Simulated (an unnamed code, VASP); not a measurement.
**Two plane-wave programs on EuS**

Contents of INCAR:

```
  PREC = Accurate
  ENCUT = 600
  EDIFF = 1E-6
  ISMEAR = 0
  SIGMA = 0.1
  LREAL = False
  LASPH = True
  NELM = 200
  ALGO = Normal
  ISIF = 2
  LWAVE = False
  LCHARG = False
  ISPIN = 2
  MAGMOM = 7 0
  LORBIT = 11
  LMAXMIX = 6
  LDAU = True
  LDAUTYPE = 2
  LDAUL = 3 -1
  LDAUU = 6 0
  LDAUJ = 0 0
  LDAUPRINT = 1
  GGA = PE
  NBANDS = 22
  GGA_COMPAT = False
```

KPOINTS

```
Automatic mesh
0
Gamma
  6 6 6
```

File POSCAR:

```
EuS
1.0
    0.0000000000      2.9785018670      2.9785018670
    2.9785018670      0.0000000000      2.9785018670
    2.9785018670      2.9785018670      0.0000000000
Eu S
1 1
Direct
    0.5000000000      0.5000000000      0.5000000000
    0.0000000000      0.0000000000      0.0000000000
```

Input for the unnamed code:

```yaml
crystal:
  lattice:
    - [0.0, 2.978501867, 2.978501867]
    - [2.978501867, 0.0, 2.978501867]
    - [2.978501867, 2.978501867, 0.0]
  atoms:
    - { symbol: Eu, position: [0.5, 0.5, 0.5], spin: 7.0 }
    - { symbol: S, position: [0.0, 0.0, 0.0] }
basis:
  ecutwfc: 420
kpoints:
  mp_grid: { grid: [6, 6, 6] }
hamiltonian:
  xc: pbe
  hubbard: { sites: [{ species: Eu, l: f, u_eff: 6.0 }] }
scf:
  occupations: { method: gaussian, width: 0.1 }
output:
  forces: true
  stress: true
  eigenvalues: true
  hubbard: { sites: [{ species: Eu, l: f }] }
  populations: true
magnetization:
  spin_polarized: true
```

Alike in both runs: task single point; functional PBE; k mesh 6 × 6 × 6; occupations gaussian, width 0.1 eV; collinear spin; Hubbard terms Eu f U = 6.0 eV.

|  | VASP | unnamed code |
| --- | --- | --- |
| version | VASP 6.6.1 | unnamed code |
| potentials or method | VASP PAW PBE potentials, release 64 (Eu, S) | scalar-relativistic, plane waves, PAW |
| plane-wave cutoff (eV) | 600 | 420 |
| valence electrons in the cell | 23 | 23 |

```tsv
	VASP	unnamed code	unnamed code less VASP
gap on the k mesh at the Fermi level (eV)	0.42	0.70	+0.281
least direct gap on the mesh (eV)	0.69	1.12	+0.427
pressure (GPa)	1.1	0.8	-0.31
net moment per atom (μB)	3.50	3.50	0.000
size of the moment on the site where the two differ most (μB)	6.72	6.86	+0.143
```

Site moments also hang on the region over which each program counts them. The programs project onto different local orbitals, so the same U acts differently, and such runs can settle in different states. The unnamed code's warnings: stability check not made.

Spin-orbit coupling is off throughout.

Time and hardware:

- unnamed code: 3.5 s of wall time on 4 threads of an Intel Xeon Platinum 8259CL (Skylake/Cascade Lake), started by `dft run input.yaml --threads 4 --pin off --max-ram 10240MiB --backend cpu --events-out ev --progress --plain --runs-dir out`.

Each run was timed once on a shared host, so it is rough. A run may also have computed things that aren't shown. The unnamed code was a development build. These times show the scale of the cost.
